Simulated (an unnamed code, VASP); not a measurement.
## Al6N in VASP and in the unnamed code

The input INCAR:

```
SYSTEM = Al6N
ALGO = Normal
DIPOL = 0.5 0.5 0.297
EDIFF = 1E-7
ENCUT = 520
GGA = PE
IDIPOL = 3
ISIF = 2
ISMEAR = 0
LASPH = .TRUE.
LCHARG = .TRUE.
LDIPOL = .TRUE.
LELF = .TRUE.
LREAL = .FALSE.
LVACPOTAV = .TRUE.
LVHAR = .TRUE.
LWAVE = .FALSE.
NBANDS = 36
NELM = 100
PREC = Accurate
SIGMA = 0.1
```

KPOINTS

```
k-points
0
G
  5 5 1
  0 0 0
```

The input POSCAR:

```
Al6N
1.0
    5.7143028096      0.0000000000      0.0000000000
    0.0000000000      5.7143028096      0.0000000000
    0.0000000000      0.0000000000     22.1750227687
Al N
12 2
Direct
    0.2500000000      0.2500000000      0.1803831293
    0.2500000000      0.7500000000      0.1803831293
    0.7500000000      0.2500000000      0.1803831293
    0.7500000000      0.7500000000      0.1803831293
    0.0000000000      0.0000000000      0.2744094920
    0.0000000000      0.5000000000      0.2744094920
    0.5000000000      0.0000000000      0.2744094920
    0.5000000000      0.5000000000      0.2744094920
    0.2500000000      0.2500000000      0.3686590473
    0.2500000000      0.7500000000      0.3686590473
    0.7500000000      0.2500000000      0.3686590473
    0.7500000000      0.7500000000      0.3686590473
    0.4037502879      0.5000000000      0.4335969739
    0.5962497121      0.5000000000      0.4335969739
```

Input for the unnamed code:

```yaml
crystal:
  lattice:
    - [5.7143028096, 0.0, 0.0]
    - [0.0, 5.7143028096, 0.0]
    - [0.0, 0.0, 22.1750227687]
  atoms:
    - { symbol: Al, position: [0.25, 0.25, 0.1803831293] }
    - { symbol: Al, position: [0.25, 0.75, 0.1803831293] }
    - { symbol: Al, position: [0.75, 0.25, 0.1803831293] }
    - { symbol: Al, position: [0.75, 0.75, 0.1803831293] }
    - { symbol: Al, position: [0.0, 0.0, 0.274409492] }
    - { symbol: Al, position: [0.0, 0.5, 0.274409492] }
    - { symbol: Al, position: [0.5, 0.0, 0.274409492] }
    - { symbol: Al, position: [0.5, 0.5, 0.274409492] }
    - { symbol: Al, position: [0.25, 0.25, 0.3686590473] }
    - { symbol: Al, position: [0.25, 0.75, 0.3686590473] }
    - { symbol: Al, position: [0.75, 0.25, 0.3686590473] }
    - { symbol: Al, position: [0.75, 0.75, 0.3686590473] }
    - { symbol: "N", position: [0.4037502879, 0.5, 0.4335969739] }
    - { symbol: "N", position: [0.5962497121, 0.5, 0.4335969739] }
basis:
  ecutwfc: 420
kpoints:
  mp_grid: { grid: [5, 5, 1] }
hamiltonian:
  xc: pbe
scf:
  occupations: { method: gaussian, width: 0.1 }
output:
  forces: true
  eigenvalues: true
efield:
  axis: 3
  dipole_correction: true
  ramp_width: 0.04
```

Alike in both runs: task single point; functional PBE; k mesh 5 × 5 × 1; occupations gaussian, width 0.1 eV; no spin polarisation.

|  | VASP | unnamed code |
| --- | --- | --- |
| version | VASP 6.6.1 | unnamed code |
| potentials or method | VASP PAW PBE potentials, release 64 (Al, N) | scalar-relativistic, plane waves, PAW |
| plane-wave cutoff (eV) | 520 | 420 |
| valence electrons in the cell | 46 | 46 |

```csv
,VASP,unnamed code,unnamed code less VASP
gap on the k mesh at the Fermi level (eV),none,none,-
rms of the force components (eV/Å),2.979,2.581,-0.3983
"work function, face that differs most (eV)",4.36,4.36,-0.003
```

Atom by atom the forces differ by 0.401 eV/Å (rms over components). A gap of «none» marks a metal or a gap that the smearing closes.

Noted on VASP's run: the standard files for N, O and F lose accuracy on very short bonds.

Cost of the runs:

- unnamed code: 4.7 s of wall time on 4 threads of an Intel Xeon Platinum 8175M (Skylake/Cascade Lake), started by `dft run input.yaml --threads 4 --pin off --max-ram 12288MiB --backend cpu --events-out ev --progress --plain --runs-dir out`.

Each run was timed once on a shared host, so it is rough. A time includes anything else that the run computed. The unnamed code was a development build.
